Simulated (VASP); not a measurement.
Wanted: the native input for a VASP 6.6.1 run.

```
Task                   : single point
Functional             : PBEsol
Potentials or basis    : VASP PAW PBE potentials, release 64 (Rh_pv)
Cutoff                 : 520 eV
k mesh                 : 18 × 18 × 6
Occupations            : gaussian, width 0.15 eV
Spin                   : no spin polarisation
Dipole correction      : no
Further INCAR settings : ALGO = Fast; EDIFF = 1e-06; NBANDS = 38
```

The structure of Rh lies in POSCAR:

```
Rh
1.0
    2.9697432505      0.0000000000      0.0000000000
   -1.4848716253      2.2321851873      0.0000000000
    0.0000000000      0.0000000000      8.0877844121
Rh
4
Direct
    0.0000000000      0.0000000000      0.0000000000
    0.3333333333      0.6666666667      0.2500000000
    0.0000000000      0.0000000000      0.5000000000
    0.6666666667      0.3333333333      0.7500000000
```

This cell differs from its parent crystal: strain +e along x and -e along y +0.0733, strain +e along z and -e/2 along x and y -0.0733.

These files were run (other wordings do the same):

INCAR

```
PREC     = Accurate       # precision mode
ENCUT    = 520            # plane-wave cutoff, eV
EDIFF    = 1E-6           # SCF threshold, eV
ISMEAR   = 0              # smearing method
SIGMA    = 0.15           # smearing width, eV
LREAL    = F              # projectors in reciprocal space
LASPH    = T              # aspherical terms in the spheres
NELM     = 80             # most SCF steps
ALGO     = Fast           # electronic algorithm
ISIF     = 2              # what is computed and relaxed
LWAVE    = F              # write WAVECAR
LCHARG   = F              # write CHGCAR
GGA      = PS             # functional
NBANDS   = 38             # bands
```

KPOINTS

```
regular mesh
0
Gamma
  18 18 6
```

Potentials or basis: VASP PAW PBE potentials, release 64 (Rh_pv).

Run with:

```sh
$ cat potpaw_PBE.64/Rh_pv/POTCAR > POTCAR
$ mpirun -np 1 vasp_std > vasp.out
```

Results of the run:

```yaml
Pressure: 10.0 GPa
Largest_force: 0.737 eV/Å
Band_gap_on_the_k_mesh: zero (bands 30 and 31 overlap by 2.09 eV)
```

Caveat: the cell differs from its parent crystal (strain +e along x and -e along y +0.0733, strain +e along z and -e/2 along x and y -0.0733); the stress differs along the axes, from -9 to 28 GPa; the PAW data sets were made with another functional, which shifts forces and pressure a little.

Run time: 6 min on 1 thread of AMD EPYC 9R45 96-Core Processor (Zen 5), on a shared host, peak memory 0.53 GiB.
